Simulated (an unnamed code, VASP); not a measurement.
Two plane-wave programs on GaGeTe

The input INCAR:

```
SYSTEM = GaGeTe
PREC = Accurate
ENCUT = 410
EDIFF = 1E-6
ISMEAR = 0
SIGMA = 0.05
LREAL = .False.
LASPH = .True.
NELM = 120
ALGO = Normal
ISIF = 2
LWAVE = .False.
LCHARG = .False.
GGA = PE
NBANDS = 42
GGA_COMPAT = .False.
NELMDL = -8
```

KPOINTS

```
Automatic mesh
0
Gamma
  18 18 1
  0 0 0
```

File POSCAR:

```
GaGeTe
1.0
    4.0721650900      0.0000000000      0.0000000000
   -2.0360825500      3.5265984200      0.0000000000
    0.0000000000      0.0000000000     21.1850484900
Ga Ge Te
2 2 2
Direct
    0.3333333300      0.6666666700      0.3661408500
    0.6666666700      0.3333333300      0.6338591500
    0.3333333300      0.6666666700      0.4811359400
    0.6666666700      0.3333333300      0.5188640600
    0.0000000000      0.0000000000      0.6931798400
    0.0000000000      0.0000000000      0.3068201600
```

Input for the unnamed code:

```yaml
crystal:
  lattice:
    - [4.07216509, 0.0, 0.0]
    - [-2.03608255, 3.52659842, 0.0]
    - [0.0, 0.0, 21.18504849]
  atoms:
    - { symbol: Ga, position: [0.33333333, 0.66666667, 0.36614085] }
    - { symbol: Ga, position: [0.66666667, 0.33333333, 0.63385915] }
    - { symbol: Ge, position: [0.33333333, 0.66666667, 0.48113594] }
    - { symbol: Ge, position: [0.66666667, 0.33333333, 0.51886406] }
    - { symbol: Te, position: [0.0, 0.0, 0.69317984] }
    - { symbol: Te, position: [0.0, 0.0, 0.30682016] }
basis:
  ecutwfc: 420
kpoints:
  mp_grid: { grid: [18, 18, 1] }
hamiltonian:
  xc: pbe
scf:
  occupations: { method: gaussian, width: 0.05 }
output:
  forces: true
  eigenvalues: true
  eigenstates:
    nscf_kmesh: { grid: [54, 54, 1] }
    top_band: c6
    de_dk: true
    localisation: true
checkpoint:
  write: ck
  compress: false
  write_wavefunctions: false
  write_every: 100000
```

Alike in both runs: task single point; functional PBE; k mesh 18 × 18 × 1; occupations gaussian, width 0.05 eV; no spin polarisation.

|  | VASP | unnamed code |
| --- | --- | --- |
| version | VASP 6.6.1 | unnamed code |
| potentials or method | VASP PAW PBE potentials, release 64 (Ga_d, Ge_d, Te) | scalar-relativistic, plane waves, PAW |
| plane-wave cutoff (eV) | 410 | 420 |
| valence electrons in the cell | 66 | 86 |

```tsv
	VASP	unnamed code	unnamed code less VASP
gap on the k mesh at the Fermi level (eV)	0.88	0.88	+0.003
rms of the force components (eV/Å)	0.088	0.080	-0.0083
```

Atom by atom the forces differ by 0.010 eV/Å (rms over components). VASP's potentials hold 66 valence electrons a cell and the unnamed code's 86, so a difference there can come from the potentials and not from the codes.

Spin-orbit coupling is off throughout.

Run times:

- unnamed code: 130 s of wall time on 2 threads of an Arm Neoverse V2, started by `dft run input.yaml --threads 2 --pin off --max-ram 5120MiB --backend cpu --events-out ev --progress --plain --runs-dir out`.

Each time is that of a single run on a host shared with other jobs, which can slow it. A run may also have computed things that aren't shown. The unnamed code was a development build.
